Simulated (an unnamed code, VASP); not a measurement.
**Two plane-wave programs on Al2O**

The input POSCAR:

```
Al2O
1.0
    0.0000000000      2.4900000000      2.4900000000
    2.4900000000      0.0000000000      2.4900000000
    2.4900000000      2.4900000000      0.0000000000
O Al
1 2
Direct
    0.0000000000      0.0000000000      0.0000000000
    0.2500000000      0.2500000000      0.2500000000
    0.7500000000      0.7500000000      0.7500000000
```

The input INCAR.step1:

```
PREC     = Accurate       # precision mode
ENCUT    = 600            # plane-wave cutoff, eV
ISMEAR   = -1             # smearing method
SIGMA    = 0.02           # smearing width, eV
LREAL    = F              # projectors in reciprocal space
LASPH    = T              # aspherical terms in the spheres
NELM     = 60             # most SCF steps
GGA      = PE             # functional
ALGO     = Normal         # electronic algorithm
EDIFF    = 1E-4           # SCF threshold, eV
LWAVE    = T              # write WAVECAR
LCHARG   = F              # write CHGCAR
```

Contents of INCAR.step2:

```
PREC     = Accurate       # precision mode
ENCUT    = 600            # plane-wave cutoff, eV
EDIFF    = 1E-6           # SCF threshold, eV
ISMEAR   = -1             # smearing method
SIGMA    = 0.02           # smearing width, eV
LREAL    = F              # projectors in reciprocal space
LASPH    = T              # aspherical terms in the spheres
NELM     = 60             # most SCF steps
ALGO     = Normal         # electronic algorithm
ISIF     = 3              # what is computed and relaxed
LWAVE    = F              # write WAVECAR
LCHARG   = F              # write CHGCAR
METAGGA  = R2SCAN         # meta-GGA
LMIXTAU  = T            
IBRION   = 2              # ionic algorithm
NSW      = 60             # ionic steps
EDIFFG   = -0.005         # ionic threshold
ISTART   = 1
```

File KPOINTS:

```
regular mesh
0
Gamma
  11 11 11
```

Input for the unnamed code:

```yaml
crystal:
  lattice:
    - [0.0, 2.49, 2.49]
    - [2.49, 0.0, 2.49]
    - [2.49, 2.49, 0.0]
  atoms:
    - { symbol: O, position: [0.0, 0.0, 0.0] }
    - { symbol: Al, position: [0.25, 0.25, 0.25] }
    - { symbol: Al, position: [0.75, 0.75, 0.75] }
kpoints:
  mp_grid: { grid: [11, 11, 11] }
scf:
  occupations: { method: fermi_dirac, width: 0.02 }
hamiltonian:
  xc: r2scan
  pseudopotentials: { kind: paw }
output:
  forces: true
  stress: true
  write_density: true
  write_potential: true
  elf: true
  volumetric_format: npy
relax:
  f_tol: 0.005
  max_steps: 40
  cell: {}
```

Alike in both runs: task relaxation of cell and atoms; functional r2SCAN; k mesh 11 × 11 × 11; occupations fermi-dirac, width 0.02 eV; no spin polarisation.

|  | VASP | unnamed code |
| --- | --- | --- |
| version | VASP 6.6.1 | unnamed code |
| potentials or method | VASP PAW PBE potentials, release 64 (O, Al) | PAW with the unnamed code's default frozen-core files, scalar-relativistic |
| plane-wave cutoff (eV) | 600 | 500 |
| valence electrons in the cell | 12 | 12 |

VASP gave:

| Item | Value |
| --- | --- |
| relaxed volume (Å³/atom) | 14.74 |
| relaxed length of the cell vector where the two differ most in proportion (Å) | 3.970 |

Task: Estimate the unnamed code's values.

Result: Relaxed volume (Å³/atom): 14.85; relaxed length of the cell vector where the two differ most in proportion (Å): 3.979.

VASP's potentials were made for PBE, not for r2SCAN.

Noted on VASP's run: the volume moved by over 15 %.

Cost of the runs:

- unnamed code: 12 s of wall time on 2 threads of an Intel Xeon 6975P-C (Granite Rapids), started by `dft run input.yaml --threads 2 --pin off --max-ram 4096MiB --backend cpu --events-out ev --progress --plain --runs-dir out`.

Each run was timed once on a shared host, so it is rough. The unnamed code's time covers its whole relaxation, of 10 steps. The unnamed code was a development build. These times show the scale of the cost.
